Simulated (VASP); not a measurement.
Runs of VASP 6.6.1 on CdS. The structure is that of space group P-6m2 (No. 187), or close to it. The cells are those of the table. 

| task | level | spin | cell | k mesh | cutoff (eV) | smearing | gap on the mesh (eV) | pressure (GPa) | largest force (eV/Å) |
| --- | --- | --- | --- | --- | --- | --- | --- | --- | --- |
| single point | BLYP+D4 | off | a = 3.757, b = 3.757, c = 3.457 Å, angles 90.0, 90.0, 120.0°, 2 atoms | 7 × 7 × 5 | 520 | fermi-dirac 0.05 eV | none | (a) | 0.01 |
| single point | PBEsol | off | a = 4.261, b = 4.261, c = 5.804 Å, angles 90.0, 90.0, 120.0°, 2 atoms | 7 × 7 × 5 | 520 | fermi-dirac 0.05 eV | 1.42 | -1.3 | 0.01 |
| single point | PBEsol | non-collinear, zero start, SOC | a = 4.261, b = 4.261, c = 5.804 Å, angles 90.0, 90.0, 120.0°, 2 atoms | 5 × 5 × 4 | 520 | fermi-dirac 0.05 eV | - | -1.3 | 0.01 |
| relaxation of cell and atoms | RPBE+D4 | off | relaxed from a = 4.261, b = 4.261, c = 5.804 Å, angles 90.0, 90.0, 120.0°, 2 atoms | 7 × 7 × 5 | 600 | fermi-dirac 0.05 eV | - | 0.1 | 0.01 |
| single point | PBE | off | a = 4.261, b = 4.261, c = 5.804 Å, angles 90.0, 90.0, 120.0°, 2 atoms | 5 × 5 × 4 | 520 | methfessel-paxton 0.1 eV | (b) | -0.1 | - |

Alike in all rows: potentials or basis VASP PAW PBE potentials, release 64 (Cd, S).

Estimate the missing entries.

(a) 0.5; (b) 1.47.

Caveats: some runs use coarse meshes; the PAW data sets were made with another functional, which shifts forces and pressure a little (some runs); pairwise dispersion overbinds metals, which lowers pressure and volume (some runs).

A k mesh can miss the band edges, and rows without SOC leave out spin-orbit coupling on Cd.

A gap of «none» marks levels without a gap at the run's occupations.

Wall-clock times with 2 atoms in the input: PBE single point, 17 s; PBEsol single point, 22 s; BLYP+D4 single point, 24 s; PBEsol single point with spin-orbit coupling, 77 s; RPBE+D4 cell relaxation, 20 min. They ran on one MPI rank of various Intel Xeon processors. Launch command of the longest: `mpirun -np 1 vasp_std > vasp.out`. This isn't a like-for-like benchmark. The hosts were shared with other jobs, which can slow a run.
